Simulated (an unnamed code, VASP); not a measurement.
# Si2W in VASP and in the unnamed code

```
Si W
1.0
    -1.60600    1.60600    4.01880
     1.60600   -1.60600    4.01880
     1.60600    1.60600   -4.01880
Si W
2 1
Direct
  0.33300 0.33300 0.00000
  0.66700 0.66700 0.00000
  0.00000 0.00000 0.00000
```

Change from the starting cell: zz strain of +2 %, crystal datasets.

Alike in both runs: task electric field gradients; functional PBEsol; k mesh 18 × 18 × 18; occupations fermi-dirac, width 0.03 eV; no spin polarisation.

```csv
,VASP,unnamed code
version,VASP 6.6.1,unnamed code
potentials or method,"VASP PAW PBE potentials, release 64 (Si, W_sv), cutoff 400 eV","all-electron PAW with datasets made for the crystal, scalar-relativistic"
```

|  | VASP | unnamed code | unnamed code less VASP |
| --- | --- | --- | --- |
| pressure (GPa) | -7.7 | -7.9 | -0.27 |
| traceless stress, the component that is largest in VASP (GPa) | -6.99 | -6.96 | +0.027 |
| rms of the force components (eV/Å) | 0.149 | 0.152 | +0.0028 |
| size of Vzz on the site where it differs most (V/Å²) | 76.5 | 89.9 | +13.39 |

VASP's potentials were made for PBE, not for PBEsol. Atom by atom the forces differ by 0.003 eV/Å (rms over components). The unnamed code ran all-electron here, and VASP with PAW potentials.

Spin-orbit coupling is off throughout.

Time and hardware:

|  | VASP | unnamed code |
| --- | --- | --- |
| wall time | not given | 54 s |
| run on | 1 core | 1 thread |
| processor | virtual AMD Turin | Arm Neoverse V1 |
| launch command | `mpirun -np 1 vasp_std > vasp.out` | `dft run input.yaml --threads 1 --pin off --max-ram 4096MiB --backend cpu --events-out ev --progress --plain --runs-dir out` |

Each time is that of a single run on a host shared with other jobs, which can slow it. A run may also have computed things that aren't shown. The unnamed code was a development build.
